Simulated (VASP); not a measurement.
Set up this calculation in VASP 6.6.1, as the native input.

| Quantity | Value |
| --- | --- |
| Task | single point |
| Functional | PBE |
| Potentials or basis | VASP PAW PBE potentials, release 64 (Ti_sv, O) |
| Cutoff | 520 eV |
| k mesh | 12 × 12 × 4 |
| Occupations | gaussian, width 0.02 eV |
| Spin | no spin polarisation |
| Dipole correction | no |
| Further INCAR settings | ALGO = Normal; EDIFF = 1e-07; NBANDS = 19 |

The structure of TiO2 lies in POSCAR:

```
TiO2
1.0
    2.9895895766      0.0000000000      0.0000000000
   -1.4947947883      2.5890605203      0.0000000000
    0.0000000000      0.0000000000      5.4120841344
Ti O
1 2
Direct
    0.0000000000      0.0000000000      0.0000000000
    0.3333333333      0.6666666667      0.1782568158
    0.6666666667      0.3333333333      0.8217431842
```

These files were run (other wordings do the same):

INCAR

```
SYSTEM = TiO2
PREC     = Accurate       ! precision mode
ENCUT    = 520            ! plane-wave cutoff, eV
EDIFF    = 1E-7           ! SCF threshold, eV
ISMEAR   = 0              ! smearing method
SIGMA    = 0.02           ! smearing width, eV
LREAL    = .False.        ! projectors in reciprocal space
LASPH    = .True.         ! aspherical terms in the spheres
NELM     = 80             ! most SCF steps
ALGO     = Normal         ! electronic algorithm
ISIF     = 2              ! what is computed and relaxed
LWAVE    = .False.        ! write WAVECAR
LCHARG   = .False.        ! write CHGCAR
GGA      = PE             ! functional
NBANDS   = 19             ! bands
```

KPOINTS

```
Automatic mesh
0
Gamma
  12 12 4
  0 0 0
```

Potentials or basis: VASP PAW PBE potentials, release 64 (Ti_sv, O).

Run with:

```bash
$ cat potpaw_PBE.64/Ti_sv/POTCAR potpaw_PBE.64/O/POTCAR > POTCAR
$ mpirun -np 1 vasp_std > vasp.out
```

It gave:

- Pressure: 0.6 GPa
- Largest force: 0.059 eV/Å
- Band gap on the k mesh: 2.62 eV (least direct gap 2.87 eV)

Run time: 40 s on 1 thread of Intel(R) Xeon(R) Platinum 8559C (Emerald Rapids) (shared host), peak memory 0.18 GiB.
